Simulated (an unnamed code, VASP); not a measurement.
# Two plane-wave programs on SnO

The input INCAR:

```
SYSTEM = SnO
  PREC = Accurate
  ENCUT = 1000
  EDIFF = 1E-8
  ISMEAR = -1
  SIGMA = 0.01
  LREAL = .FALSE.
  LASPH = .TRUE.
  NELM = 120
  ALGO = Normal
  ISIF = 2
  LWAVE = .FALSE.
  LCHARG = .FALSE.
  GGA = PE
  LEFG = .TRUE.
  NBANDS = 28
  GGA_COMPAT = .FALSE.
```

KPOINTS

```
regular mesh
0
G
  8 8 6
  0 0 0
```

The input POSCAR:

```
SnO
1.0
    3.8020000000     -0.0570300000     -0.0570300000
   -0.0570300000      3.8020000000     -0.0570300000
   -0.0725400000     -0.0725400000      4.8360000000
Sn O
2 2
Direct
    0.0000000000      0.5000000000      0.2385000000
    0.5000000000      0.0000000000      0.7615000000
    0.0000000000      0.0000000000      0.0000000000
    0.5000000000      0.5000000000      0.0000000000
```

Input for the unnamed code:

```yaml
crystal:
  lattice:
    - [3.802, -0.05703, -0.05703]
    - [-0.05703, 3.802, -0.05703]
    - [-0.07254, -0.07254, 4.836]
  atoms:
    - { symbol: Sn, position: [0.0, 0.5, 0.2385] }
    - { symbol: Sn, position: [0.5, 0.0, 0.7615] }
    - { symbol: O, position: [0.0, 0.0, 0.0] }
    - { symbol: O, position: [0.5, 0.5, 0.0] }
kpoints:
  mp_grid: { grid: [8, 8, 6] }
scf:
  occupations: { method: fermi_dirac, width: 0.01 }
hamiltonian:
  xc: pbe
  pseudopotentials: { kind: paw }
output:
  forces: true
  stress: true
  eigenvalues: true
  efg: { contact_densities: true }
```

Change from the starting cell: equal xy, yz and zx shear strains of -3 %, PAW files.

Alike in both runs: task electric field gradients; functional PBE; k mesh 8 × 8 × 6; occupations fermi-dirac, width 0.01 eV; no spin polarisation.

|  | VASP | unnamed code |
| --- | --- | --- |
| version | VASP 6.6.1 | unnamed code |
| potentials or method | VASP PAW PBE potentials, release 64 (Sn_d, O_h) | PAW with the unnamed code's default frozen-core files, scalar-relativistic |
| plane-wave cutoff (eV) | 1000 | 420 |
| valence electrons in the cell | 40 | 40 |

The unnamed code gave:

* rms of the force components (eV/Å): 0.204
* size of Vzz on the site where it differs most (V/Å²): 179.8

Task: What did VASP give for the same quantities?

Result: rms of the force components (eV/Å): 0.232; size of Vzz on the site where it differs most (V/Å²): 170.5.

Atom by atom the forces differ by 0.032 eV/Å (rms over components).

Time and hardware:

- unnamed code: 7.6 s of wall time on 1 thread of an Intel Xeon 6975P-C (Granite Rapids), started by `dft run input.yaml --threads 1 --pin off --max-ram 4096MiB --backend cpu --events-out ev --progress --plain --runs-dir out`.

Each time is that of a single run on a host shared with other jobs, which can slow it. A time includes anything else that the run computed. The unnamed code was a development build.
